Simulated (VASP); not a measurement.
# NbN (Fm-3m) in VASP: notebook

The runs below take NbN through single point, with PBE.

Program: VASP 6.6.1. These are calculated values, not measurements. Logs are shortened: lines on timing, memory, paths and dates and some standing lists are left out, and cuts for length are marked.

## Step 1: The cell of the first run

The structure is cubic, space group Fm-3m (No. 225). Conventional cell: a = 4.382 Å, b = 4.382 Å, c = 4.382 Å, α = 90.00°, β = 90.00°, γ = 90.00°. Nb (site symmetry m-3m) has 6 N at 2.19 Å within 2.9 Å. N (site symmetry m-3m) has 6 Nb at 2.19 Å within 2.9 Å.

## Step 2: Single point, PBE, collinear spin

INCAR

```
ALGO = Normal
EDIFF = 1E-6
ENCUT = 600
GGA = PE
GGA_COMPAT = False
ISIF = 2
ISMEAR = -1
ISPIN = 2
LASPH = True
LCHARG = True
LELF = True
LMAXMIX = 4
LORBIT = 11
LREAL = False
LVHAR = True
LWAVE = False
MAGMOM = 0.78 0
NBANDS = 20
NELM = 200
NUPDOWN = 0.78
PREC = Accurate
SIGMA = 0.02
```

KPOINTS

```
k-points
0
Gamma
  7 7 7
```

POSCAR

```
NbN
1.0
    0.0000000000      2.1910000000      2.1910000000
    2.1910000000      0.0000000000      2.1910000000
    2.1910000000      2.1910000000      0.0000000000
Nb N
1 1
Direct
    0.5000000000      0.5000000000      0.5000000000
    0.0000000000      0.0000000000      0.0000000000
```

Potentials or basis: VASP PAW PBE potentials, release 64 (Nb_sv, N).

Command:

```bash
> cat potpaw_PBE.64/Nb_sv/POTCAR potpaw_PBE.64/N/POTCAR > POTCAR
> mpirun -np 1 vasp_std > vasp.out
```

OUTCAR:

```text
EDIFF = 1E-6
   ENCUT = 600
   GGA = PE
   ISIF = 2
   ISMEAR = -1
   ISPIN = 2
   LASPH = True
   LORBIT = 11
   LREAL = False
   NELM = 200
   NUPDOWN = 0.78
   PREC = Accurate

 ion  position               nearest neighbor table
   1  0.500  0.500  0.500-   2 2.19   2 2.19   2 2.19   2 2.19   2 2.19   2 2.19
   2  0.000  0.000  0.000-   1 2.19   1 2.19   1 2.19   1 2.19   1 2.19   1 2.19

  LATTYP: Found a face centered cubic cell.
 ALAT       =     4.3820000000

  Lattice vectors:

 A1 = (   0.0000000000,   2.1910000000,   2.1910000000)
 A2 = (   2.1910000000,   0.0000000000,   2.1910000000)
 A3 = (   2.1910000000,   2.1910000000,   0.0000000000)

Analysis of symmetry for initial positions (statically):
=====================================================================
 Subroutine PRICEL returns:
 Original cell was already a primitive cell.

 Routine SETGRP: Setting up the symmetry group for a
 face centered cubic supercell.

 Subroutine GETGRP returns: Found 48 space group operations
 (whereof 48 operations were pure point group operations)
 out of a pool of 48 trial point group operations.

The static configuration has the point symmetry O_h .

Analysis of symmetry for dynamics (positions and initial velocities):
=====================================================================
 Subroutine PRICEL returns:
 Original cell was already a primitive cell.

 Routine SETGRP: Setting up the symmetry group for a
 face centered cubic supercell.

 Subroutine GETGRP returns: Found 48 space group operations
 (whereof 48 operations were pure point group operations)
 out of a pool of 48 trial point group operations.

The dynamic configuration has the point symmetry O_h .

Analysis of structural, dynamic, and magnetic symmetry:
=====================================================================
 Subroutine PRICEL returns:
 Original cell was already a primitive cell.

 Routine SETGRP: Setting up the symmetry group for a
 face centered cubic supercell.

 Subroutine GETGRP returns: Found 48 space group operations
 (whereof 48 operations were pure point group operations)
 out of a pool of 48 trial point group operations.

The overall configuration has the point symmetry O_h .

 Subroutine INISYM returns: Found 48 space group operations
 (whereof 48 operations are pure point group operations),
 and found     1 'primitive' translations

----------------------------------------------------------------------------------------

                                     Primitive cell

  volume of cell :      21.0357

  direct lattice vectors                    reciprocal lattice vectors
     0.000000000  2.191000000  2.191000000    -0.228206298  0.228206298  0.228206298
     2.191000000  0.000000000  2.191000000     0.228206298 -0.228206298  0.228206298
     2.191000000  2.191000000  0.000000000     0.228206298  0.228206298 -0.228206298

  length of vectors
     3.098541915  3.098541915  3.098541915     0.395264904  0.395264904  0.395264904

  position of ions in fractional coordinates (direct lattice)
     0.500000000  0.500000000  0.500000000
     0.000000000  0.000000000  0.000000000

  ion indices of the primitive-cell ions
   primitive index   ion index
                 1           1
                 2           2

----------------------------------------------------------------------------------------

 KPOINTS: k-points

Automatic generation of k-mesh.
 Grid dimensions read from file:
 generate k-points for:    7    7    7

 Generating k-lattice:

  Cartesian coordinates                     Fractional coordinates (reciprocal lattice)
    -0.032600900  0.032600900  0.032600900     0.142857143  0.000000000  0.000000000
     0.032600900 -0.032600900  0.032600900     0.000000000  0.142857143  0.000000000
     0.032600900  0.032600900 -0.032600900     0.000000000  0.000000000  0.142857143

  Length of vectors
     0.056466415  0.056466415  0.056466415

  Shift w.r.t. Gamma in fractional coordinates (k-lattice)
     0.000000000  0.000000000  0.000000000

 Subroutine IBZKPT returns following result:
 ===========================================

 Found     20 irreducible k-points:

 Following reciprocal coordinates:
            Coordinates               Weight
  0.000000  0.000000  0.000000      1.000000
  0.142857  0.000000  0.000000      8.000000
  0.285714  0.000000  0.000000      8.000000
  0.428571  0.000000  0.000000      8.000000
  0.142857  0.142857  0.000000      6.000000
  0.285714  0.142857  0.000000     24.000000
[... 12 lines left out ...]
 -0.428571  0.428571  0.142857     24.000000
 -0.285714  0.428571  0.142857     24.000000
   k-points           NKPTS =     20   k-points in BZ     NKDIM =     20   number of bands    NBANDS=     20
   number of dos      NEDOS =    301   number of ions     NIONS =      2
   total plane-waves  NPLWV =  21952
   dimension x,y,z NGX =    28 NGY =   28 NGZ =   28
   dimension x,y,z NGXF=    56 NGYF=   56 NGZF=   56
   ions per type =               1   1
   NGX,Y,Z   is equivalent  to a cutoff of  15.02, 15.02, 15.02 a.u.
   NGXF,Y,Z  is equivalent  to a cutoff of  30.05, 30.05, 30.05 a.u.
 SYSTEM =  unknown system
   PREC   = accura    normal or accurate (medium, high low for compatibility)
   ISTART =      0    job   : 0-new  1-cont  2-samecut
   ICHARG =      2    charge: 1-file 2-atom 10-const
   ISPIN  =      2    spin polarized calculation?
   LNONCOLLINEAR =      F non collinear calculations
   LSORBIT =      F    spin-orbit coupling
   LASPH  =      T    aspherical Exc in radial PAW
   ENCUT  =  600.0 eV  44.10 Ry    6.64 a.u.   6.19  6.19  6.19*2*pi/ulx,y,z
   NELM   =    200;   NELMIN=  2; NELMDL= -5     # of ELM steps
   EDIFF  = 0.1E-05   stopping-criterion for ELM
   LREAL  =      F    real-space projection
   EDIFFG = 0.1E-04   stopping-criterion for IOM
   NSW    =      0    number of steps for IOM
   IBRION =     -1    ionic relax: 0-MD 1-quasi-New 2-CG
   NFREE  =      0    steps in history (QN), initial steepest desc. (CG)
   ISIF   =      2    stress and relaxation
   ISYM   =      2    0-nonsym 1-usesym 2-fastsym
   POTIM  = 0.5000    time-step for ionic-motion
   TEBEG  =    0.0;   TEEND  =   0.0 temperature during run
   PSTRESS=    0.0 pullay stress
   NELECT =      18.0000    total number of electrons
   NUPDOWN=       0.7800    fix difference up-down
   EMIN   =  10.00;   EMAX   =-10.00  energy-range for DOS
   EFERMI =   0.00;   METHOD = LEGACY
   ISMEAR =    -1;   SIGMA  =   0.02  broadening in eV -4-tet -1-fermi 0-gaus
   EFERMI_NEDOS =   21; number of points for ismear=-14 and -15
   IALGO  =     38    algorithm
   IMIX   =      4    mixing-type and parameters
     AMIX     =   0.40;   BMIX     =  1.00
     AMIX_MAG =   1.60;   BMIX_MAG =  1.00
  volume/ion in A,a.u.               =      10.52        70.98
  Fermi-wavevector in a.u.,A,eV,Ry     =   1.554223  2.937055 32.866351  2.415609
  Thomas-Fermi vector in A             =   2.658340
   LORBIT       =     11    0 simple, 1 ext, 2 COOP (PROOUT), +10 PAW based schemes
   GGA     = PE    functional components
   LHFCALC =     F    Hartree Fock is set to
   AEXX    =    0.0000 exact exchange contribution
   IVDW    =     0    specifies the selected vdW correction
   LEPSILON=     F    determine dielectric tensor
   LRPA    =     F    only Hartree local field effects (RPA)
 spin polarized calculation
  energy-cutoff  :      600.00
  volume of cell :       21.04
 maximum number of plane-waves:       725
 NGX is ok and might be reduce to    28

 number of electron      17.9999999 magnetization       0.7800000

 Free energy of the ion-electron system (eV)
  ---------------------------------------------------
  ext. energy  EPLUGINS =         0.00000000
  ---------------------------------------------------
  free energy    TOTEN  =       -20.28010632 eV

  energy without entropy =      -20.27739419  energy(sigma->0) =      -20.27875026

 E-fermi :  13.4581     XC(G=0): -13.4090

 val. band max:       14.6453227917   @ k =  -0.2857   0.2857   0.0000
 cond. band min:      13.6383299404   @ k =  -0.2857   0.4286   0.1429
 fundamental gap:     -1.0069928513
 Fermi energy:        14.6541445026

 spin component 1

 k-point     1 :       0.0000    0.0000    0.0000
  band No.  band energies     occupation
      1     -42.3611      1.00000
      2     -18.0376      1.00000
      3     -18.0376      1.00000
      4     -18.0376      1.00000
      5      -3.6706      1.00000
      6      10.6517      1.00000
[... 12 lines left out ...]
     19      40.2664      0.00000
     20      40.2664      0.00000
[... 415 lines left out ...]
 k-point    20 :      -0.2857    0.4286    0.1429
  band No.  band energies     occupation
      1     -42.1761      1.00000
      2     -18.7091      1.00000
      3     -18.6830      1.00000
      4     -18.3537      1.00000
      5      -2.2346      1.00000
      6       6.9851      1.00000
[... 12 lines left out ...]
     19      33.6748      0.00000
     20      38.0340      0.00000
 Fermi energy:        13.4581014886

 spin component 2

 k-point     1 :       0.0000    0.0000    0.0000
  band No.  band energies     occupation
      1     -41.9941      1.00000
      2     -17.6238      1.00000
      3     -17.6238      1.00000
      4     -17.6238      1.00000
      5      -3.4700      1.00000
      6      10.8195      1.00000
[... 12 lines left out ...]
     19      40.7520      0.00000
     20      40.7520      0.00000
[... 415 lines left out ...]
 k-point    20 :      -0.2857    0.4286    0.1429
  band No.  band energies     occupation
      1     -41.8107      1.00000
      2     -18.2903      1.00000
      3     -18.2666      1.00000
      4     -17.9379      1.00000
      5      -2.0573      1.00000
      6       7.2528      1.00000
[... 12 lines left out ...]
     19      34.0634      0.00000
     20      38.3693      0.00000

------------------------ aborting loop because EDIFF is reached ----------------------------------------

  FORCE on cell =-STRESS in cart. coord.  units (eV):
  Direction    XX          YY          ZZ          XY          YZ          ZX
  --------------------------------------------------------------------------------------
  -------------------------------------------------------------------------------------
  Total        1.5567455      1.5567455      1.5567455      0.0000000      0.0000000      0.0000000
  in kB      118.5689769    118.5689769    118.5689769      0.0000000      0.0000000      0.0000000
  external PRESSURE =     118.5689769 kB  Pullay stress =       0.0000000 kB

 VOLUME and BASIS-vectors are now :
 -----------------------------------------------------------------------------
  energy-cutoff  :      600.00
  volume of cell :       21.04
      direct lattice vectors                 reciprocal lattice vectors
     0.000000000  2.191000000  2.191000000    -0.228206298  0.228206298  0.228206298
     2.191000000  0.000000000  2.191000000     0.228206298 -0.228206298  0.228206298
     2.191000000  2.191000000  0.000000000     0.228206298  0.228206298 -0.228206298

 POSITION                                       TOTAL-FORCE (eV/Angst)
 -----------------------------------------------------------------------------------
      2.19100      2.19100      2.19100        -0.000000      0.000000     -0.000000
      0.00000      0.00000      0.00000         0.000000     -0.000000      0.000000
 -----------------------------------------------------------------------------------
    total drift:                                0.000000      0.000000      0.000000

  FREE ENERGIE OF THE ION-ELECTRON SYSTEM (eV)
  ---------------------------------------------------
  free  energy   TOTEN  =       -20.2801063237 eV

  energy  without entropy=      -20.2773941930  energy(sigma->0) =      -20.27875026

 total charge

# of ion       s       p       d       tot
------------------------------------------
    1        2.151   6.059   2.475  10.685
    2        1.239   2.510   0.000   3.749
--------------------------------------------------
tot          3.390   8.570   2.475  14.434

 magnetization (x)

# of ion       s       p       d       tot
------------------------------------------
    1        0.005   0.004   0.522   0.531
    2        0.002   0.072   0.000   0.074
--------------------------------------------------
tot          0.007   0.075   0.522   0.605
```

Wall time 20 s (1 thread of Intel Xeon Platinum 8488C (Sapphire Rapids), shared host); peak memory 0.18 GiB.

What came out:

```yaml
Free_energy: -20.2801 eV
Pressure: 11.9 GPa
Net_moment: 0.78 μB per cell
Site_moments: Nb +0.53; N +0.07 μB
Valence_electrons_inside_the_program's_atomic_spheres: Nb 10.69; N 3.75
```

Caveat: the cell stands under pressure; the total moment is fixed, so each spin has its own Fermi level and the state may be an excited one.

## Step 3: Single point, PBE, collinear spin

INCAR

```
SYSTEM = NbN
PREC     = Accurate       ! precision mode
ENCUT    = 600            ! plane-wave cutoff, eV
EDIFF    = 1E-6           ! SCF threshold, eV
ISMEAR   = -1             ! smearing method
SIGMA    = 0.02           ! smearing width, eV
LREAL    = .False.        ! projectors in reciprocal space
LASPH    = .True.         ! aspherical terms in the spheres
NELM     = 200            ! most SCF steps
ALGO     = Normal         ! electronic algorithm
ISIF     = 2              ! what is computed and relaxed
LWAVE    = .False.        ! write WAVECAR
LCHARG   = .False.        ! write CHGCAR
ISPIN    = 2              ! spin polarisation
MAGMOM   = 1.04 0         ! initial moments
LORBIT   = 11             ! projections on sites
NUPDOWN  = 1.04           ! fixed moment
LMAXMIX  = 4              ! l up to which the mixer works
GGA      = PE             ! functional
NBANDS   = 20             ! bands
GGA_COMPAT= .False.
```

KPOINTS

```
Automatic mesh
0
Gamma
  7 7 7
  0 0 0
```

POSCAR is that of step 2.

Potentials or basis: VASP PAW PBE potentials, release 64 (Nb_sv, N).

Command:

```bash
> cat potpaw_PBE.64/Nb_sv/POTCAR potpaw_PBE.64/N/POTCAR > POTCAR
> mpirun -np 1 vasp_std > vasp.out
```

It took 19 s on 1 thread of Intel Xeon Platinum 8488C (Sapphire Rapids), shared host; peak memory 0.18 GiB.

It converged, with:

```
Free energy                                           : -20.1075 eV
Pressure                                              : 14.7 GPa
Net moment                                            : 1.04 μB per cell
Site moments                                          : Nb +0.71; N +0.09 μB
Valence electrons inside the program's atomic spheres : Nb 10.69; N 3.75
```

Caveat: the cell stands under pressure; the total moment is fixed, so each spin has its own Fermi level and the state may be an excited one.
